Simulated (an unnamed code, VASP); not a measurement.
**One calculation of Ta2Al3Sn, two programs**

File INCAR:

```
ALGO = Fast
EDIFF = 1E-7
EDIFFG = -0.01
ENCUT = 600
GGA = PE
IBRION = 2
ISIF = 3
ISMEAR = 0
LASPH = True
LCHARG = False
LREAL = False
LWAVE = False
NELM = 100
NSW = 100
PREC = Accurate
SIGMA = 0.1
```

Contents of KPOINTS:

```
k-points
0
Gamma
  10 10 6
```

POSCAR

```
Ta2Al3Sn
1.0
    3.8994502985      0.0000000000      0.0000000000
    0.0000000000      3.8994502985      0.0000000000
    0.0000000000      0.0000000000      7.2120458356
Ta Al Sn
2 3 1
Direct
    0.5000000000      0.0000000000      0.3068038739
    0.0000000000      0.5000000000      0.6931961261
    0.0000000000      0.0000000000      0.0000000000
    0.5000000000      0.0000000000      0.6794703851
    0.0000000000      0.5000000000      0.3205296149
    0.5000000000      0.5000000000      0.0000000000
```

Input for the unnamed code:

```yaml
crystal:
  lattice:
    - [3.8994502985, 0.0, 0.0]
    - [0.0, 3.8994502985, 0.0]
    - [0.0, 0.0, 7.2120458356]
  atoms:
    - { symbol: Ta, position: [0.5, 0.0, 0.3068038739] }
    - { symbol: Ta, position: [0.0, 0.5, 0.6931961261] }
    - { symbol: Al, position: [0.0, 0.0, 0.0] }
    - { symbol: Al, position: [0.5, 0.0, 0.6794703851] }
    - { symbol: Al, position: [0.0, 0.5, 0.3205296149] }
    - { symbol: Sn, position: [0.5, 0.5, 0.0] }
basis:
  ecutwfc: 420
kpoints:
  mp_grid: { grid: [10, 10, 6] }
hamiltonian:
  xc: pbe
scf:
  occupations: { method: gaussian, width: 0.1 }
output:
  forces: true
  stress: true
  eigenvalues: true
relax:
  adjacent_minimum: "off"
  f_tol: 0.01
  max_steps: 80
  cell: { stress_tol: 0.05 }
```

Change from the starting cell: species swapped into the Mn3CoAs2 type (P-4m2, No. 115).

Alike in both runs: task relaxation of cell and atoms; functional PBE; k mesh 10 × 10 × 6; occupations gaussian, width 0.1 eV; no spin polarisation.

```csv
,VASP,unnamed code
version,VASP 6.6.1,unnamed code
potentials or method,"VASP PAW PBE potentials, release 64 (Ta_pv, Al, Sn_d)","scalar-relativistic, plane waves, PAW"
plane-wave cutoff (eV),600,420
valence electrons in the cell,45,49
```

|  | VASP | unnamed code | unnamed code less VASP |
| --- | --- | --- | --- |
| gap on the k mesh at the Fermi level, each at its own relaxed structure (eV) | none | none | - |
| relaxed volume (Å³/atom) | 18.19 | 18.19 | -0.002 |
| relaxed length of the cell vector where the two differ most in proportion (Å) | 7.174 | 7.171 | -0.0024 |

A gap of «none» marks a metal or a gap that the smearing closes. VASP's potentials hold 45 valence electrons a cell and the unnamed code's 49, so a difference there can come from the potentials and not from the codes.

Neither program's run includes spin-orbit coupling.

How long it took:

- unnamed code: 146 s of wall time on 1 thread of an Intel Xeon Platinum 8259CL (Skylake/Cascade Lake), started by `dft run input.yaml --threads 1 --pin off --max-ram 2560MiB --backend cpu --events-out ev --progress --plain --runs-dir out`.

Each run was timed once on a host shared with other jobs, which can slow it. The unnamed code's time covers its whole relaxation, of 5 steps. The unnamed code was a development build.
